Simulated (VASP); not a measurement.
# ErB (Fm-3m) in VASP: a series of runs

Runs on ErB. Level: PBE. Tasks: single point.

All numbers are computed with VASP 6.6.1; they aren't measurements. Logs are shortened: lines on timing, memory, paths and dates and some standing lists are left out, and cuts for length are marked.

**1. The cell of the first run**

Symmetry: Fm-3m, No. 225, cubic system. The conventional cell has a = 4.847 Å, b = 4.847 Å, c = 4.847 Å, α = 90.00°, β = 90.00°, γ = 90.00°. Er (site symmetry m-3m) has 6 B at 2.42 Å within 3.2 Å. B (site symmetry m-3m) has 6 Er at 2.42 Å within 3.2 Å.

The cell was generated, and may not be a known phase.

**2. Single point, PBE**

INCAR reads:

```
SYSTEM = ErB
ALGO     = Normal         ! electronic algorithm
EDIFF    = 1E-6           ! SCF threshold, eV
ENCUT    = 600            ! plane-wave cutoff, eV
GGA      = PE             ! functional
GGA_COMPAT= .FALSE.      
ISIF     = 2              ! what is computed and relaxed
ISMEAR   = 0              ! smearing method
LASPH    = .TRUE.         ! aspherical terms in the spheres
LCHARG   = .TRUE.         ! write CHGCAR
LELF     = .TRUE.         ! ELF
LMAXMIX  = 6              ! l up to which the mixer works
LREAL    = .FALSE.        ! projectors in reciprocal space
LVHAR    = .TRUE.       
LWAVE    = .FALSE.        ! write WAVECAR
NBANDS   = 20             ! bands
NELM     = 200            ! most SCF steps
PREC     = Accurate       ! precision mode
SIGMA    = 0.1            ! smearing width, eV
```

KPOINTS reads:

```
k-points
0
G
  6 6 6
  0 0 0
```

POSCAR reads:

```
ErB
1.0
    0.0000000000      2.4234391900      2.4234391900
    2.4234391900      0.0000000000      2.4234391900
    2.4234391900      2.4234391900      0.0000000000
Er B
1 1
Direct
    0.0000000000      0.0000000000      0.0000000000
    0.5000000000      0.5000000000      0.5000000000
```

Potentials or basis: VASP PAW PBE potentials, release 64 (Er, B).

Launch:

```bash
cat potpaw_PBE.64/Er/POTCAR potpaw_PBE.64/B/POTCAR > POTCAR
mpirun -np 1 vasp_std > vasp.out
```

OUTCAR:

```text
SYSTEM = ErB
   EDIFF = 1E-6
   ENCUT = 600
   GGA = PE
   ISIF = 2
   ISMEAR = 0
   LASPH = .TRUE.
   LREAL = .FALSE.
   NELM = 200
   PREC = Accurate

 ion  position               nearest neighbor table
   1  0.000  0.000  0.000-   2 2.42   2 2.42   2 2.42   2 2.42   2 2.42   2 2.42
   2  0.500  0.500  0.500-   1 2.42   1 2.42   1 2.42   1 2.42   1 2.42   1 2.42

  LATTYP: Found a face centered cubic cell.
 ALAT       =     4.8468783800

  Lattice vectors:

 A1 = (   0.0000000000,   2.4234391900,   2.4234391900)
 A2 = (   2.4234391900,   0.0000000000,   2.4234391900)
 A3 = (   2.4234391900,   2.4234391900,   0.0000000000)

Analysis of symmetry for initial positions (statically):
=====================================================================
 Subroutine PRICEL returns:
 Original cell was already a primitive cell.

 Routine SETGRP: Setting up the symmetry group for a
 face centered cubic supercell.

 Subroutine GETGRP returns: Found 48 space group operations
 (whereof 48 operations were pure point group operations)
 out of a pool of 48 trial point group operations.

The static configuration has the point symmetry O_h .

Analysis of symmetry for dynamics (positions and initial velocities):
=====================================================================
 Subroutine PRICEL returns:
 Original cell was already a primitive cell.

 Routine SETGRP: Setting up the symmetry group for a
 face centered cubic supercell.

 Subroutine GETGRP returns: Found 48 space group operations
 (whereof 48 operations were pure point group operations)
 out of a pool of 48 trial point group operations.

The dynamic configuration has the point symmetry O_h .

 Subroutine INISYM returns: Found 48 space group operations
 (whereof 48 operations are pure point group operations),
 and found     1 'primitive' translations

----------------------------------------------------------------------------------------

                                     Primitive cell

  volume of cell :      28.4660

  direct lattice vectors                    reciprocal lattice vectors
     0.000000000  2.423439190  2.423439190    -0.206318360  0.206318360  0.206318360
     2.423439190  0.000000000  2.423439190     0.206318360 -0.206318360  0.206318360
     2.423439190  2.423439190  0.000000000     0.206318360  0.206318360 -0.206318360

  length of vectors
     3.427260570  3.427260570  3.427260570     0.357353883  0.357353883  0.357353883

  position of ions in fractional coordinates (direct lattice)
     0.000000000  0.000000000  0.000000000
     0.500000000  0.500000000  0.500000000

  ion indices of the primitive-cell ions
   primitive index   ion index
                 1           1
                 2           2

----------------------------------------------------------------------------------------

 KPOINTS: k-points

Automatic generation of k-mesh.
 Grid dimensions read from file:
 generate k-points for:    6    6    6

 Generating k-lattice:

  Cartesian coordinates                     Fractional coordinates (reciprocal lattice)
    -0.034386393  0.034386393  0.034386393     0.166666667  0.000000000  0.000000000
     0.034386393 -0.034386393  0.034386393     0.000000000  0.166666667  0.000000000
     0.034386393  0.034386393 -0.034386393     0.000000000  0.000000000  0.166666667

  Length of vectors
     0.059558980  0.059558980  0.059558980

  Shift w.r.t. Gamma in fractional coordinates (k-lattice)
     0.000000000  0.000000000  0.000000000

 Subroutine IBZKPT returns following result:
 ===========================================

 Found     16 irreducible k-points:

 Following reciprocal coordinates:
            Coordinates               Weight
  0.000000  0.000000  0.000000      1.000000
  0.166667  0.000000  0.000000      8.000000
  0.333333  0.000000  0.000000      8.000000
  0.500000  0.000000  0.000000      4.000000
  0.166667  0.166667  0.000000      6.000000
  0.333333  0.166667  0.000000     24.000000
[... 8 lines left out ...]
 -0.333333  0.333333  0.166667     24.000000
 -0.333333  0.500000  0.166667     12.000000
   k-points           NKPTS =     16   k-points in BZ     NKDIM =     16   number of bands    NBANDS=     20
   number of dos      NEDOS =    301   number of ions     NIONS =      2
   total plane-waves  NPLWV =  21952
   dimension x,y,z NGX =    28 NGY =   28 NGZ =   28
   dimension x,y,z NGXF=    56 NGYF=   56 NGZF=   56
   ions per type =               1   1
   NGX,Y,Z   is equivalent  to a cutoff of  13.58, 13.58, 13.58 a.u.
   NGXF,Y,Z  is equivalent  to a cutoff of  27.16, 27.16, 27.16 a.u.
 SYSTEM =  ErB
   PREC   = accura    normal or accurate (medium, high low for compatibility)
   ISTART =      0    job   : 0-new  1-cont  2-samecut
   ICHARG =      2    charge: 1-file 2-atom 10-const
   ISPIN  =      1    spin polarized calculation?
   LNONCOLLINEAR =      F non collinear calculations
   LSORBIT =      F    spin-orbit coupling
   LASPH  =      T    aspherical Exc in radial PAW
   ENCUT  =  600.0 eV  44.10 Ry    6.64 a.u.   6.85  6.85  6.85*2*pi/ulx,y,z
   NELM   =    200;   NELMIN=  2; NELMDL= -5     # of ELM steps
   EDIFF  = 0.1E-05   stopping-criterion for ELM
   LREAL  =      F    real-space projection
   EDIFFG = 0.1E-04   stopping-criterion for IOM
   NSW    =      0    number of steps for IOM
   IBRION =     -1    ionic relax: 0-MD 1-quasi-New 2-CG
   NFREE  =      0    steps in history (QN), initial steepest desc. (CG)
   ISIF   =      2    stress and relaxation
   ISYM   =      2    0-nonsym 1-usesym 2-fastsym
   POTIM  = 0.5000    time-step for ionic-motion
   TEBEG  =    0.0;   TEEND  =   0.0 temperature during run
   PSTRESS=    0.0 pullay stress
   NELECT =      25.0000    total number of electrons
   NUPDOWN=      -1.0000    fix difference up-down
   EMIN   =  10.00;   EMAX   =-10.00  energy-range for DOS
   EFERMI =   0.00;   METHOD = LEGACY
   ISMEAR =     0;   SIGMA  =   0.10  broadening in eV -4-tet -1-fermi 0-gaus
   EFERMI_NEDOS =   21; number of points for ismear=-14 and -15
   IALGO  =     38    algorithm
   IMIX   =      4    mixing-type and parameters
     AMIX     =   0.40;   BMIX     =  1.00
     AMIX_MAG =   1.60;   BMIX_MAG =  1.00
  volume/ion in A,a.u.               =      14.23        96.05
  Fermi-wavevector in a.u.,A,eV,Ry     =   1.567759  2.962635 33.441339  2.457869
  Thomas-Fermi vector in A             =   2.669891
   LORBIT       =      0    0 simple, 1 ext, 2 COOP (PROOUT), +10 PAW based schemes
   GGA     = PE    functional components
   LHFCALC =     F    Hartree Fock is set to
   AEXX    =    0.0000 exact exchange contribution
   IVDW    =     0    specifies the selected vdW correction
   LEPSILON=     F    determine dielectric tensor
   LRPA    =     F    only Hartree local field effects (RPA)
 non-spin polarized calculation
 Gauss-broadening in eV      SIGMA  =   0.10
  energy-cutoff  :      600.00
  volume of cell :       28.47
 maximum number of plane-waves:       960
   NGX = 13   NGY = 13   NGZ = 13

 number of electron      25.0000009 magnetization

 Free energy of the ion-electron system (eV)
  ---------------------------------------------------
  ext. energy  EPLUGINS =         0.00000000
  ---------------------------------------------------
  free energy    TOTEN  =        -9.08147317 eV

  energy without entropy =       -9.00443016  energy(sigma->0) =       -9.04295166

 E-fermi :   3.4004     XC(G=0): -12.0424

 val. band max:        3.3791538026   @ k =  -0.3333   0.5000   0.1667
 cond. band min:       3.4154414962   @ k =   0.3333   0.3333   0.0000
 fundamental gap:      0.0362876936
 Fermi energy:         3.4004159855

 k-point     1 :       0.0000    0.0000    0.0000
  band No.  band energies     occupation
      1     -43.7914      2.00000
      2     -17.6703      2.00000
      3     -17.6703      2.00000
      4     -17.6703      2.00000
      5      -4.8616      2.00000
      6       2.8131      2.00000
[... 12 lines left out ...]
     19       9.0930      0.00000
     20       9.0930      0.00000

 k-point     2 :       0.1667    0.0000    0.0000
  band No.  band energies     occupation
      1     -43.7727      2.00000
      2     -17.9609      2.00000
      3     -17.6950      2.00000
      4     -17.6950      2.00000
      5      -4.1021      2.00000
      6       2.6386      2.00000
[... 12 lines left out ...]
     19      11.7396      0.00000
     20      11.7396      0.00000

 k-point     3 :       0.3333    0.0000    0.0000
  band No.  band energies     occupation
      1     -43.7349      2.00000
      2     -18.4893      2.00000
      3     -17.7437      2.00000
      4     -17.7437      2.00000
      5      -2.3172      2.00000
      6       1.5381      2.00000
[... 12 lines left out ...]
     19      15.0471      0.00000
     20      15.4486      0.00000

 k-point     4 :       0.5000    0.0000    0.0000
  band No.  band energies     occupation
      1     -43.7160      2.00000
      2     -18.7323      2.00000
      3     -17.7677      2.00000
      4     -17.7677      2.00000
      5      -0.3361      2.00000
      6      -0.3176      2.00000
[... 12 lines left out ...]
     19      11.9055      0.00000
     20      17.3902      0.00000

 k-point     5 :       0.1667    0.1667    0.0000
  band No.  band energies     occupation
      1     -43.7664      2.00000
      2     -17.9383      2.00000
      3     -17.7623      2.00000
      4     -17.7623      2.00000
      5      -3.9001      2.00000
      6       2.4254      2.00000
[... 12 lines left out ...]
     19       9.8422      0.00000
     20      12.7211      0.00000

 k-point     6 :       0.3333    0.1667    0.0000
  band No.  band energies     occupation
      1     -43.7350      2.00000
      2     -18.3280      2.00000
      3     -17.8321      2.00000
      4     -17.8291      2.00000
      5      -2.6597      2.00000
      6       1.7374      2.00000
[... 12 lines left out ...]
     19      12.6559      0.00000
     20      14.7904      0.00000

 k-point     7 :       0.5000    0.1667    0.0000
  band No.  band energies     occupation
      1     -43.7096      2.00000
      2     -18.6192      2.00000
      3     -17.9335      2.00000
      4     -17.8355      2.00000
      5      -1.2259      2.00000
      6       0.6827      2.00000
[... 12 lines left out ...]
     19      14.0453      0.00000
     20      15.5612      0.00000
[... 93 lines left out ...]
 k-point    12 :      -0.3333    0.3333    0.0000
  band No.  band energies     occupation
      1     -43.6970      2.00000
      2     -18.3788      2.00000
      3     -18.3421      2.00000
      4     -17.8822      2.00000
      5      -1.5580      2.00000
      6       1.4866      2.00000
[... 12 lines left out ...]
     19      14.2216      0.00000
     20      16.1178      0.00000

 k-point    13 :       0.5000    0.5000    0.0000
  band No.  band energies     occupation
      1     -43.6906      2.00000
      2     -18.6076      2.00000
      3     -18.0321      2.00000
      4     -18.0321      2.00000
      5      -2.8123      2.00000
      6       2.9247      2.00000
[... 12 lines left out ...]
     19      13.0526      0.00000
     20      14.1351      0.00000

 k-point    14 :       0.5000    0.3333    0.1667
  band No.  band energies     occupation
      1     -43.7097      2.00000
      2     -18.4479      2.00000
      3     -18.0792      2.00000
      4     -17.8725      2.00000
      5      -1.9040      2.00000
      6       1.5366      2.00000
[... 12 lines left out ...]
     19      12.6820      0.00000
     20      15.5409      0.00000

 k-point    15 :      -0.3333    0.3333    0.1667
  band No.  band energies     occupation
      1     -43.6970      2.00000
      2     -18.4762      2.00000
      3     -18.1937      2.00000
      4     -17.9337      2.00000
      5      -1.5392      2.00000
      6       1.4825      2.00000
[... 12 lines left out ...]
     19      14.4425      0.00000
     20      15.5947      0.00000

 k-point    16 :      -0.3333    0.5000    0.1667
  band No.  band energies     occupation
      1     -43.6906      2.00000
      2     -18.4692      2.00000
      3     -18.1818      2.00000
      4     -18.0474      2.00000
      5      -2.1455      2.00000
      6       2.5346      2.00000
[... 12 lines left out ...]
     19      13.0718      0.00000
     20      15.2578      0.00000

------------------------ aborting loop because EDIFF is reached ----------------------------------------

  FORCE on cell =-STRESS in cart. coord.  units (eV):
  Direction    XX          YY          ZZ          XY          YZ          ZX
  --------------------------------------------------------------------------------------
  -------------------------------------------------------------------------------------
  Total        4.8179903      4.8179903      4.8179903      0.0000000      0.0000000      0.0000000
  in kB      271.1752994    271.1752994    271.1752994      0.0000000      0.0000000      0.0000000
  external PRESSURE =     271.1752994 kB  Pullay stress =       0.0000000 kB

 VOLUME and BASIS-vectors are now :
 -----------------------------------------------------------------------------
  energy-cutoff  :      600.00
  volume of cell :       28.47
      direct lattice vectors                 reciprocal lattice vectors
     0.000000000  2.423439190  2.423439190    -0.206318360  0.206318360  0.206318360
     2.423439190  0.000000000  2.423439190     0.206318360 -0.206318360  0.206318360
     2.423439190  2.423439190  0.000000000     0.206318360  0.206318360 -0.206318360

 POSITION                                       TOTAL-FORCE (eV/Angst)
 -----------------------------------------------------------------------------------
      0.00000      0.00000      0.00000         0.000000      0.000000     -0.000000
      2.42344      2.42344      2.42344         0.000000      0.000000      0.000000
 -----------------------------------------------------------------------------------
    total drift:                               -0.000000     -0.000000      0.000000

  FREE ENERGIE OF THE ION-ELECTRON SYSTEM (eV)
  ---------------------------------------------------
  free  energy   TOTEN  =        -9.0814731710 eV

  energy  without entropy=       -9.0044301574  energy(sigma->0) =       -9.04295166
```

Run time: 2.3 min. Hardware: 1 thread of Intel Xeon (Emerald Rapids), shared host; peak memory 0.17 GiB.

What came out:

```yaml
Free_energy: -9.0815 eV
Pressure: 27.1 GPa
Band_gap_on_the_k_mesh: zero (an odd number of electrons rules out a gap without spin polarisation)
```

Levels at points of the mesh, in eV from the Fermi level:
```tsv
k point	band 9	band 10	band 11	band 12	band 13	band 14	band 15	band 16
(0.00, 0.00, 0.00)	-0.30	-0.05	-0.05	-0.05	3.52	3.52	3.52	4.02
(0.50, 0.00, 0.00)	-0.24	-0.24	-0.22	-0.10	-0.10	-0.04	0.03	8.03
(0.50, 0.50, 0.00)	-0.20	-0.13	-0.13	-0.06	0.15	0.21	2.92	2.92
```

Caveat: the k points lie up to 0.37 Å⁻¹ apart, too coarse for converged energies and pressures of a metal; spin-orbit coupling is left out, which moves the levels of the heavy elements; an odd number of electrons without spin polarisation forces a metal; a magnetic or distorted state may lie lower; semilocal functionals describe open f shells poorly, which spoils levels, moments and volumes. Spin polarisation is off, so any magnetic state and its effect on volume and gap are missing.

**3. Single point, PBE**

This run uses another cell than the first one, of 18.30 Å³/atom.

INCAR reads:

```
SYSTEM = ErB
PREC = Accurate
ENCUT = 600
EDIFF = 1E-6
ISMEAR = 0
SIGMA = 0.1
LREAL = .False.
LASPH = .True.
NELM = 200
ALGO = Normal
ISIF = 2
LWAVE = .False.
LCHARG = .True.
GGA = PE
LELF = .True.
LVHAR = .True.
NBANDS = 20
GGA_COMPAT = .False.
LMAXMIX = 6
```

KPOINTS reads:

```
Automatic mesh
0
Gamma
  6 6 6
  0 0 0
```

POSCAR reads:

```
ErB
1.0
    0.0000000000      2.6353850789      2.6353850789
    2.6353850789      0.0000000000      2.6353850789
    2.6353850789      2.6353850789      0.0000000000
Er B
1 1
Direct
    0.0000000000      0.0000000000      0.0000000000
    0.5000000000      0.5000000000      0.5000000000
```

Potentials or basis: VASP PAW PBE potentials, release 64 (Er, B).

Launch:

```bash
cat potpaw_PBE.64/Er/POTCAR potpaw_PBE.64/B/POTCAR > POTCAR
mpirun -np 1 vasp_std > vasp.out
```

Run time: 69 s. Hardware: 1 thread of Intel Xeon (Emerald Rapids), shared host; peak memory 0.19 GiB.

It converged, with:

* Free energy: -9.6597 eV
* Pressure: -1.2 GPa
* Band gap on the k mesh: zero (an odd number of electrons rules out a gap without spin polarisation)

Levels at points of the mesh, in eV from the Fermi level:
| k point | band 9 | band 10 | band 11 | band 12 | band 13 | band 14 | band 15 | band 16 | band 17 | band 18 |
| --- | --- | --- | --- | --- | --- | --- | --- | --- | --- | --- |
| (0.00, 0.00, 0.00) | -0.19 | -0.05 | -0.05 | -0.05 | 3.17 | 3.17 | 3.17 | 3.46 | 3.46 | 3.46 |
| (0.50, 0.00, 0.00) | -0.17 | -0.16 | -0.16 | -0.09 | -0.09 | -0.04 | -0.02 | 6.86 | 6.86 | 7.03 |
| (0.50, 0.50, 0.00) | -0.14 | -0.11 | -0.11 | -0.10 | -0.05 | 0.77 | 2.06 | 2.06 | 6.71 | 7.93 |

Caveat: spin-orbit coupling is left out, which moves the levels of the heavy elements; an odd number of electrons without spin polarisation forces a metal; a magnetic or distorted state may lie lower; semilocal functionals describe open f shells poorly, which spoils levels, moments and volumes.

The gap in the log of VASP goes by the Fermi energy; the results here count the filled bands.